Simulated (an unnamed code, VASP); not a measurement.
**One calculation of Si8AuO16, two programs**

```xyz
25
Lattice="-4.1043 -4.1043 0.0000 4.1043 -4.1043 0.0000 0.0000 0.0000 5.2834" Properties=species:S:1:pos:R:3 pbc="T T T"
Si    0.0000   -4.1043    0.0000
Si    2.0522   -2.0522    1.3209
Si    0.0000   -4.1043    2.6417
Si    2.0522   -2.0522    3.9626
Si    0.0000    0.0000    0.0000
Si   -2.0522   -2.0522    1.3209
Si    0.0000    0.0000    2.6417
Si   -2.0522   -2.0522    3.9626
O     1.2530   -2.8513    0.0000
O     0.7991   -0.7991    1.3209
O    -1.2530   -5.3573    0.0000
O     3.3052   -3.3052    1.3209
O     1.2530   -2.8513    2.6417
O     0.7991   -0.7991    3.9626
O    -1.2530   -5.3573    2.6417
O     3.3052   -3.3052    3.9626
O    -2.8513   -2.8513    0.0000
O     0.7991   -4.9034    1.3209
O    -1.2530   -1.2530    0.0000
O    -0.7991   -3.3052    1.3209
O    -2.8513   -2.8513    2.6417
O     0.7991   -4.9034    3.9626
O    -1.2530   -1.2530    2.6417
O    -0.7991   -3.3052    3.9626
Au   -0.0465   -2.0329    4.6571
```

Alike in both runs: task relaxation of the atoms; functional PBE; k mesh 2 × 2 × 2; occupations gaussian, width 0.05 eV; collinear spin.

```csv
,VASP,unnamed code
version,VASP 6.6.1,unnamed code
potentials or method,"VASP PAW PBE potentials, release 64 (Si, O, Au)","scalar-relativistic, plane waves, PAW"
plane-wave cutoff (eV),520,420
valence electrons in the cell,139,147
```

|  | VASP | unnamed code | unnamed code less VASP |
| --- | --- | --- | --- |
| net moment per atom (μB) | 0.00 | 0.00 | 0.000 |

VASP's potentials hold 139 valence electrons a cell and the unnamed code's 147, so a difference there can come from the potentials and not from the codes. The unnamed code's warnings: filled band counts differ across k points, seeded moment not kept.

The k mesh is coarse, so the values compare programs but aren't converged. Spin-orbit coupling is off throughout.

Time and hardware:

- unnamed code: 60 s of wall time on 2 threads of an Arm Neoverse V2, started by `dft run input.yaml --threads 2 --pin off --max-ram 5120MiB --backend cpu --events-out ev --progress --plain --runs-dir out`.

Each time is that of a single run on a host shared with other jobs, which can slow it. The unnamed code's time covers its whole relaxation, of 7 steps. The unnamed code was a development build. These times show the scale of the cost.
